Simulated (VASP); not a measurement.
# Si5GeC6 (C222) in VASP: notebook, part 2 of 3

VASP 6.6.1. Earlier steps stand in the parts before.

## 3. Single point, PBE

This run uses another cell than the first one, of 14.35 Å³/atom.

INCAR reads:

```
SYSTEM = Si5GeC6
PREC = Accurate
ENCUT = 600
EDIFF = 1E-6
ISMEAR = 0
SIGMA = 0.1
LREAL = .False.
LASPH = .True.
NELM = 120
ALGO = Normal
ISIF = 2
LWAVE = .False.
LCHARG = .False.
GGA = PE
NBANDS = 41
GGA_COMPAT = .False.
```

KPOINTS reads:

```
regular mesh
0
Gamma
  4 4 4
  0 0 0
```

POSCAR reads:

```
Si5GeC6
1.0
    2.4298229700     -7.2894689200      0.0000000000
    2.4298229700      7.2894689200      0.0000000000
    0.0000000000      0.0000000000      4.8596459500
Si Ge C
5 1 6
Direct
    0.3333333300      0.6666666700      0.0000000000
    0.6666666700      0.3333333300      0.0000000000
    0.8333333300      0.1666666700      0.5000000000
    0.0000000000      0.0000000000      0.0000000000
    0.1666666700      0.8333333300      0.5000000000
    0.5000000000      0.5000000000      0.5000000000
    0.8333333300      0.6666666700      0.7500000000
    0.0000000000      0.5000000000      0.2500000000
    0.1666666700      0.3333333300      0.7500000000
    0.3333333300      0.1666666700      0.2500000000
    0.5000000000      0.0000000000      0.7500000000
    0.6666666700      0.8333333300      0.2500000000
```

Potentials or basis: VASP PAW PBE potentials, release 64 (Si, Ge_d, C).

Started as:

```bash
> cat potpaw_PBE.64/Si/POTCAR potpaw_PBE.64/Ge_d/POTCAR potpaw_PBE.64/C/POTCAR > POTCAR
> mpirun -np 1 vasp_std > vasp.out
```

OUTCAR:

```text
SYSTEM = Si5GeC6
   PREC = Accurate
   ENCUT = 600
   EDIFF = 1E-6
   ISMEAR = 0
   LREAL = .False.
   LASPH = .True.
   NELM = 120
   ISIF = 2
   GGA = PE

 ion  position               nearest neighbor table
   1  0.333  0.667  0.000-   8 2.10  11 2.10   9 2.10  12 2.10
   2  0.667  0.333  0.000-   8 2.10  11 2.10  10 2.10   7 2.10
   3  0.833  0.167  0.500-   8 2.10  11 2.10   9 2.10  12 2.10
   4  0.000  0.000  0.000-   7 2.10   9 2.10  10 2.10  12 2.10
   5  0.167  0.833  0.500-   8 2.10  11 2.10  10 2.10   7 2.10
   6  0.500  0.500  0.500-   7 2.10   9 2.10  10 2.10  12 2.10
   7  0.833  0.667  0.750-   4 2.10   6 2.10   5 2.10   2 2.10
   8  0.000  0.500  0.250-   1 2.10   2 2.10   3 2.10   5 2.10
   9  0.167  0.333  0.750-   4 2.10   6 2.10   1 2.10   3 2.10
  10  0.333  0.167  0.250-   4 2.10   6 2.10   5 2.10   2 2.10
  11  0.500  0.000  0.750-   1 2.10   2 2.10   3 2.10   5 2.10
  12  0.667  0.833  0.250-   4 2.10   6 2.10   1 2.10   3 2.10

  LATTYP: Found a base centered orthorhombic cell.
 ALAT       =     4.8596459400
 B/A-ratio  =     3.0000000041
 C/A-ratio  =     1.0000000021

  Lattice vectors:

 A1 = (   2.4298229700,  -7.2894689200,   0.0000000000)
 A2 = (   2.4298229700,   7.2894689200,   0.0000000000)
 A3 = (   0.0000000000,   0.0000000000,   4.8596459500)

Analysis of symmetry for initial positions (statically):
=====================================================================
 Subroutine PRICEL returns:
 Original cell was already a primitive cell.

 Routine SETGRP: Setting up the symmetry group for a
 base centered orthorhombic supercell.

 Subroutine GETGRP returns: Found  4 space group operations
 (whereof  4 operations were pure point group operations)
 out of a pool of  8 trial point group operations.

The static configuration has the point symmetry D_2 .

Analysis of symmetry for dynamics (positions and initial velocities):
=====================================================================
 Subroutine PRICEL returns:
 Original cell was already a primitive cell.

 Routine SETGRP: Setting up the symmetry group for a
 base centered orthorhombic supercell.

 Subroutine GETGRP returns: Found  4 space group operations
 (whereof  4 operations were pure point group operations)
 out of a pool of  8 trial point group operations.

The dynamic configuration has the point symmetry D_2 .

 Subroutine INISYM returns: Found  4 space group operations
 (whereof  4 operations are pure point group operations),
 and found     1 'primitive' translations

----------------------------------------------------------------------------------------

                                     Primitive cell

  volume of cell :     172.1493

  direct lattice vectors                    reciprocal lattice vectors
     2.429822970 -7.289468920  0.000000000     0.205776308 -0.068592103  0.000000000
     2.429822970  7.289468920  0.000000000     0.205776308  0.068592103  0.000000000
     0.000000000  0.000000000  4.859645950     0.000000000  0.000000000  0.205776308

  length of vectors
     7.683774906  7.683774906  4.859645950     0.216907274  0.216907274  0.205776308

  position of ions in fractional coordinates (direct lattice)
     0.333333330  0.666666670  0.000000000
     0.666666670  0.333333330  0.000000000
     0.833333330  0.166666670  0.500000000
     0.000000000  0.000000000  0.000000000
     0.166666670  0.833333330  0.500000000
     0.500000000  0.500000000  0.500000000
[... 76 lines left out ...]
   ions per type =               5   1   6
   NGX,Y,Z   is equivalent  to a cutoff of  13.85, 13.85, 13.68 a.u.
   NGXF,Y,Z  is equivalent  to a cutoff of  27.69, 27.69, 27.37 a.u.
 SYSTEM =  Si5GeC6
   PREC   = accura    normal or accurate (medium, high low for compatibility)
   ISTART =      0    job   : 0-new  1-cont  2-samecut
   ICHARG =      2    charge: 1-file 2-atom 10-const
   ISPIN  =      1    spin polarized calculation?
   LNONCOLLINEAR =      F non collinear calculations
   LSORBIT =      F    spin-orbit coupling
   LASPH  =      T    aspherical Exc in radial PAW
   ENCUT  =  600.0 eV  44.10 Ry    6.64 a.u.  15.35 15.35  9.71*2*pi/ulx,y,z
   NELM   =    120;   NELMIN=  2; NELMDL= -5     # of ELM steps
   EDIFF  = 0.1E-05   stopping-criterion for ELM
   LREAL  =      F    real-space projection
   EDIFFG = 0.1E-04   stopping-criterion for IOM
   NSW    =      0    number of steps for IOM
   IBRION =     -1    ionic relax: 0-MD 1-quasi-New 2-CG
   NFREE  =      0    steps in history (QN), initial steepest desc. (CG)
   ISIF   =      2    stress and relaxation
   ISYM   =      2    0-nonsym 1-usesym 2-fastsym
   POTIM  = 0.5000    time-step for ionic-motion
   TEBEG  =    0.0;   TEEND  =   0.0 temperature during run
   PSTRESS=    0.0 pullay stress
   NELECT =      58.0000    total number of electrons
   NUPDOWN=      -1.0000    fix difference up-down
   EMIN   =  10.00;   EMAX   =-10.00  energy-range for DOS
   EFERMI =   0.00;   METHOD = LEGACY
   ISMEAR =     0;   SIGMA  =   0.10  broadening in eV -4-tet -1-fermi 0-gaus
   EFERMI_NEDOS =   21; number of points for ismear=-14 and -15
   IALGO  =     38    algorithm
   IMIX   =      4    mixing-type and parameters
     AMIX     =   0.40;   BMIX     =  1.00
     AMIX_MAG =   1.60;   BMIX_MAG =  1.00
  volume/ion in A,a.u.               =      14.35        96.81
  Fermi-wavevector in a.u.,A,eV,Ry     =   1.139154  2.152689 17.655898  1.297672
  Thomas-Fermi vector in A             =   2.275858
   LORBIT       =      0    0 simple, 1 ext, 2 COOP (PROOUT), +10 PAW based schemes
   GGA     = PE    functional components
   LHFCALC =     F    Hartree Fock is set to
   AEXX    =    0.0000 exact exchange contribution
   IVDW    =     0    specifies the selected vdW correction
   LEPSILON=     F    determine dielectric tensor
   LRPA    =     F    only Hartree local field effects (RPA)
 non-spin polarized calculation
 Gauss-broadening in eV      SIGMA  =   0.10
  energy-cutoff  :      600.00
  volume of cell :      172.15
 maximum number of plane-waves:      5776
 NGX is ok and might be reduce to    64
   NGX = 31   NGY = 31   NGZ = 19

 number of electron      58.0000006 magnetization

 Free energy of the ion-electron system (eV)
  ---------------------------------------------------
  ext. energy  EPLUGINS =         0.00000000
  ---------------------------------------------------
  free energy    TOTEN  =       -82.40787997 eV

  energy without entropy =      -82.40787997  energy(sigma->0) =      -82.40787997

 E-fermi :   5.2966     XC(G=0): -10.1095

 val. band max:        4.8717951604   @ k =   0.0000   0.0000   0.0000
 cond. band min:       6.4605789180   @ k =   0.5000   0.5000   0.0000
 fundamental gap:      1.5887837577
 Fermi energy:         5.2966238726

 k-point     1 :       0.0000    0.0000    0.0000
  band No.  band energies     occupation
      1     -19.0344      2.00000
      2     -19.0343      2.00000
      3     -19.0342      2.00000
      4     -19.0033      2.00000
      5     -19.0031      2.00000
      6      -8.3813      2.00000
[... 913 lines left out ...]
     40      11.0001      0.00000
     41      11.0749      0.00000

------------------------ aborting loop because EDIFF is reached ----------------------------------------

  FORCE on cell =-STRESS in cart. coord.  units (eV):
  Direction    XX          YY          ZZ          XY          YZ          ZX
  --------------------------------------------------------------------------------------
  -------------------------------------------------------------------------------------
  Total      -34.7060023    -34.7292402    -34.7061404      0.0000000      0.0000000      0.0000000
  in kB     -323.0055809   -323.2218537   -323.0068665      0.0000000      0.0000000      0.0000000
  external PRESSURE =    -323.0781004 kB  Pullay stress =       0.0000000 kB

 VOLUME and BASIS-vectors are now :
 -----------------------------------------------------------------------------
  energy-cutoff  :      600.00
  volume of cell :      172.15
      direct lattice vectors                 reciprocal lattice vectors
     2.429822970 -7.289468920  0.000000000     0.205776308 -0.068592103  0.000000000
     2.429822970  7.289468920  0.000000000     0.205776308  0.068592103  0.000000000
     0.000000000  0.000000000  4.859645950     0.000000000  0.000000000  0.205776308

 POSITION                                       TOTAL-FORCE (eV/Angst)
 -----------------------------------------------------------------------------------
      2.42982      2.42982      0.00000         0.000000      0.027673      0.000000
      2.42982     -2.42982      0.00000         0.000000     -0.027673      0.000000
      2.42982     -4.85965      2.42982         0.000000      0.024866      0.000000
      0.00000      0.00000      0.00000         0.000000     -0.000000      0.000000
      2.42982      4.85965      2.42982         0.000000     -0.024866      0.000000
      2.42982      0.00000      2.42982         0.000000     -0.000000      0.000000
      3.64473     -1.21491      3.64473         0.537795     -0.528857      0.537885
      1.21491      3.64473      1.21491        -0.000000      0.000000      0.010894
      1.21491      1.21491      3.64473        -0.537795      0.528857      0.537885
      1.21491     -1.21491      1.21491        -0.537795     -0.528857     -0.537885
      1.21491     -3.64473      3.64473         0.000000      0.000000     -0.010894
      3.64473      1.21491      1.21491         0.537795      0.528857     -0.537885
 -----------------------------------------------------------------------------------
    total drift:                                0.000000     -0.000000     -0.000000

  FREE ENERGIE OF THE ION-ELECTRON SYSTEM (eV)
  ---------------------------------------------------
  free  energy   TOTEN  =       -82.4078799684 eV

  energy  without entropy=      -82.4078799683  energy(sigma->0) =      -82.40787997
```

Wall time 5.1 min (1 thread of Oxide Virtual Turin-like, shared host); peak memory 0.46 GiB.

Results:

```
Free energy            : -82.4079 eV
Pressure               : -32.3 GPa
Largest force          : 0.926 eV/Å
Band gap on the k mesh : 1.59 eV
```

Forces in eV/Å, atoms in the order of the input:
```
Si   0.000  0.028  0.000
Si   0.000 -0.028  0.000
Si   0.000  0.025  0.000
Si   0.000  0.000  0.000
Si   0.000 -0.025  0.000
Ge   0.000  0.000  0.000
C    0.538 -0.529  0.538
C    0.000  0.000  0.011
C   -0.538  0.529  0.538
C   -0.538 -0.529 -0.538
C    0.000  0.000 -0.011
C    0.538  0.529 -0.538
```

Caveat: the cell stands under tension. A k mesh can miss the band edges.

## 4. Single point, PBE

INCAR reads:

```
PREC = Accurate
ENCUT = 600
EDIFF = 1E-6
ISMEAR = 0
SIGMA = 0.02
LREAL = F
LASPH = T
NELM = 120
ALGO = Normal
ISIF = 2
LWAVE = F
LCHARG = F
GGA = PE
NBANDS = 41
GGA_COMPAT = F
```

KPOINTS reads:

```
Automatic mesh
0
Gamma
  6 6 6
```

POSCAR reads:

```
Si5GeC6
1.0
    2.2086953235     -6.6235250250      0.0000000000
    2.2086953235      6.6235250250      0.0000000000
    0.0000000000      0.0000000000      4.4171669796
Si Ge C
5 1 6
Direct
    0.3318445749      0.6681554251      0.0000000000
    0.6681554251      0.3318445749      0.0000000000
    0.8324270144      0.1675729856      0.5000000000
    0.0000000000      0.0000000000      0.0000000000
    0.1675729856      0.8324270144      0.5000000000
    0.5000000000      0.5000000000      0.5000000000
    0.8443642759      0.6717841241      0.7584655530
    0.0000000000      0.5000000000      0.2525223800
    0.1556357241      0.3282158759      0.7584655530
    0.3282158759      0.1556357241      0.2415344470
    0.5000000000      0.0000000000      0.7474776200
    0.6717841241      0.8443642759      0.2415344470
```

Started as:

```bash
> cat potpaw_PBE.64/Si/POTCAR potpaw_PBE.64/Ge_d/POTCAR potpaw_PBE.64/C/POTCAR > POTCAR
> mpirun -np 1 vasp_std > vasp.out
```

It took 8 min on 1 thread of Oxide Virtual Turin-like, shared host; peak memory 0.46 GiB.

The run converged. Its results:

```yaml
Free_energy: -88.1315 eV
Pressure: -0.2 GPa
Largest_force: 0.010 eV/Å
Band_gap_on_the_k_mesh: 1.47 eV (least direct gap 1.49 eV)
```

Forces on the atoms (eV/Å):
```
Si   0.000  0.000  0.000
Si   0.000  0.000  0.000
Si   0.000  0.000  0.000
Si   0.000  0.000  0.000
Si   0.000  0.000  0.000
Ge   0.000  0.000  0.000
C   -0.005  0.006 -0.006
C    0.000  0.000  0.001
C    0.005 -0.006 -0.006
C    0.005  0.006  0.006
C    0.000  0.000 -0.001
C   -0.005 -0.006  0.006
```

Levels at points of the mesh, in eV from the valence-band top:
```
           k point  band 26  band 27  band 28  band 29  band 30  band 31  band 32  band 33
(0.00, 0.00, 0.00)    -2.52    -0.03    -0.03     0.00     1.49     2.44     2.82     3.86
(0.50, 0.00, 0.00)    -1.63    -1.52    -1.28    -1.11     4.50     4.59     5.06     5.08
(0.50, 0.50, 0.00)    -1.23    -1.21    -1.02    -1.01     1.47     1.48     3.70     3.96
(0.00, 0.00, 0.50)    -1.99    -1.98    -1.83    -1.79     3.78     4.01     4.79     4.80
(0.50, 0.00, 0.50)    -1.17    -1.08    -0.90    -0.87     4.63     5.04     5.35     5.37
(0.50, 0.50, 0.50)    -1.30    -1.10    -1.07    -1.06     5.17     5.22     5.67     5.76
```

[end of part 2 of 3]
